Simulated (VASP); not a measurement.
Here is a VASP 6.6.1 calculation.

POSCAR

```
B4As3N
1.0
    4.5154813062      0.0000000000      0.0000000000
    0.0000000000      4.5154813062      0.0000000000
    0.0000000000      0.0000000000      4.5154813062
N B As
1 4 3
Direct
    0.0000000000      0.0000000000      0.0000000000
    0.7784266494      0.7784266494      0.7784266494
    0.2215733506      0.2215733506      0.7784266494
    0.2215733506      0.7784266494      0.2215733506
    0.7784266494      0.2215733506      0.2215733506
    0.5000000000      0.5000000000      0.0000000000
    0.5000000000      0.0000000000      0.5000000000
    0.0000000000      0.5000000000      0.5000000000
```

File INCAR.step1:

```
  PREC = Accurate
  ENCUT = 520
  ISMEAR = -1
  SIGMA = 0.02
  LREAL = False
  LASPH = True
  NELM = 100
  NBANDS = 26
  GGA = PE
  ALGO = Normal
  EDIFF = 1E-4
  LWAVE = True
  LCHARG = False
```

File INCAR.step2:

```
  PREC = Accurate
  ENCUT = 520
  EDIFF = 1E-7
  ISMEAR = -1
  SIGMA = 0.02
  LREAL = False
  LASPH = True
  NELM = 100
  ALGO = Normal
  ISIF = 2
  LWAVE = False
  LCHARG = False
  METAGGA = R2SCAN
  LMIXTAU = True
  NBANDS = 26
  ISTART = 1
```

KPOINTS

```
regular mesh
0
Gamma
  6 6 6
```

Potentials or basis: VASP PAW PBE potentials, release 64 (N, B, As).

Run with:

```console
$ cat potpaw_PBE.64/N/POTCAR potpaw_PBE.64/B/POTCAR potpaw_PBE.64/As/POTCAR > POTCAR
$ cp INCAR.step1 INCAR
$ mpirun -np 1 vasp_std > vasp.out
$ cp INCAR.step2 INCAR
$ mpirun -np 1 vasp_std > vasp.out
```

Problem. Estimate the band gap on the k mesh.

Solution. 0.31 eV (least direct gap 0.81 eV).

Problem. What does it give for the pressure?

Solution. 0.4 GPa.

Problem. Estimate the largest force.

Solution. 0.022 eV/Å.

Forces on the atoms (eV/Å):
```
N    0.000  0.000  0.000
B    0.013  0.013  0.013
B   -0.013 -0.013  0.013
B   -0.013  0.013 -0.013
B    0.013 -0.013 -0.013
As   0.000  0.000  0.000
As   0.000  0.000  0.000
As   0.000  0.000  0.000
```

Caveat: semilocal functionals underestimate gaps, and a narrow one can read as zero; the PAW data sets were made with another functional, which shifts forces and pressure a little. A k mesh can miss the band edges.

Time and hardware: the r2SCAN single point behind this (8 atoms in its input) took 2.8 min on one MPI rank of Intel Xeon Platinum 8375C (Ice Lake). The host was shared with other jobs.
